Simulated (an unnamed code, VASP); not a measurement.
## One calculation of BaTiO3, two programs

```
Ba Ti O
1.0
     2.85228    1.64676    2.33882
    -2.85228    1.64676    2.33882
     0.00000   -3.29353    2.33882
Ba Ti O
1 1 3
Direct
  0.00000 0.00000 0.00000
  0.48450 0.48450 0.48450
  0.50860 0.50860 0.01750
  0.01750 0.50860 0.50860
  0.50860 0.01750 0.50860
```

Alike in both runs: task single point; functional r2SCAN; k mesh 6 × 6 × 6; no spin polarisation.

|  | VASP | unnamed code |
| --- | --- | --- |
| version | VASP 6.6.1 | unnamed code |
| potentials or method | VASP PAW PBE potentials, release 64 (Ba_sv, Ti_sv, O_h), cutoff 1480 eV | plane waves, PAW |
| occupations | gaussian, width 0.01 eV | fixed |
| valence electrons in the cell | 40 | 40 |

```csv
,VASP,unnamed code,unnamed code less VASP
pressure (GPa),-0.9,-2.6,-1.70
"traceless stress, the component that is largest in VASP (GPa)",0.05,0.15,+0.099
```

VASP's potentials were made for PBE, not for r2SCAN. The unnamed code's warnings: structure snapped to symmetry.

Neither program's run includes spin-orbit coupling.
